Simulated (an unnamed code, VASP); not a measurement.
**CaC2 in VASP and in the unnamed code**

Contents of INCAR:

```
PREC     = Accurate       # precision mode
ENCUT    = 520            # plane-wave cutoff, eV
EDIFF    = 1E-6           # SCF threshold, eV
ISMEAR   = 0              # smearing method
SIGMA    = 0.05           # smearing width, eV
LREAL    = False          # projectors in reciprocal space
LASPH    = True           # aspherical terms in the spheres
NELM     = 100            # most SCF steps
ALGO     = Normal         # electronic algorithm
ISIF     = 2              # what is computed and relaxed
LWAVE    = False          # write WAVECAR
LCHARG   = True           # write CHGCAR
GGA      = CA             # functional
LELF     = True           # ELF
LVHAR    = True         
NBANDS   = 16             # bands
```

The input KPOINTS:

```
regular mesh
0
Gamma
  10 10 10
```

The input POSCAR:

```
CaC2
1.0
   -1.9342985994      1.9342985994      3.2021112425
    1.9342985994     -1.9342985994      3.2021112425
    1.9342985994      1.9342985994     -3.2021112425
Ca C
1 2
Direct
    0.0000000000      0.0000000000      0.0000000000
    0.5849681384      0.5978927200     -0.0129245816
    0.3891826984      0.4021072800     -0.0129245816
```

Input for the unnamed code:

```yaml
crystal:
  lattice:
    - [-1.9342985994, 1.9342985994, 3.2021112425]
    - [1.9342985994, -1.9342985994, 3.2021112425]
    - [1.9342985994, 1.9342985994, -3.2021112425]
  atoms:
    - { symbol: Ca, position: [0.0, 0.0, 0.0] }
    - { symbol: C, position: [0.5849681384, 0.59789272, -0.0129245816] }
    - { symbol: C, position: [0.3891826984, 0.40210728, -0.0129245816] }
basis:
  ecutwfc: 420
kpoints:
  mp_grid: { grid: [10, 10, 10] }
hamiltonian:
  xc: lda
scf:
  occupations: { method: gaussian, width: 0.05 }
output:
  forces: true
  stress: true
  eigenvalues: true
```

Change from the starting cell: all C atoms moved -0.050 Å, as atom 2 along Cartesian [0 1 0].

Alike in both runs: task single point; functional LDA; k mesh 10 × 10 × 10; occupations gaussian, width 0.05 eV; no spin polarisation.

|  | VASP | unnamed code |
| --- | --- | --- |
| version | VASP 6.6.1 | unnamed code |
| potentials or method | VASP PAW LDA potentials, release 64 (Ca_sv, C), cutoff 520 eV | scalar-relativistic, plane waves, PAW |
| valence electrons in the cell | 18 | 18 |

|  | VASP | unnamed code | unnamed code less VASP |
| --- | --- | --- | --- |
| gap on the k mesh at the Fermi level (eV) | 1.17 | 1.18 | +0.015 |
| least direct gap on the mesh (eV) | 2.23 | 2.24 | +0.013 |
| pressure (GPa) | -4.0 | -4.4 | -0.38 |
| traceless stress, the component that is largest in VASP (GPa) | -0.50 | -0.82 | -0.320 |
| rms of the force components (eV/Å) | 0.100 | 0.065 | -0.0343 |

LDA's correlation is that of Perdew and Zunger in VASP and of Perdew and Wang (1992) in the unnamed code. Atom by atom the forces differ by 0.043 eV/Å (rms over components).
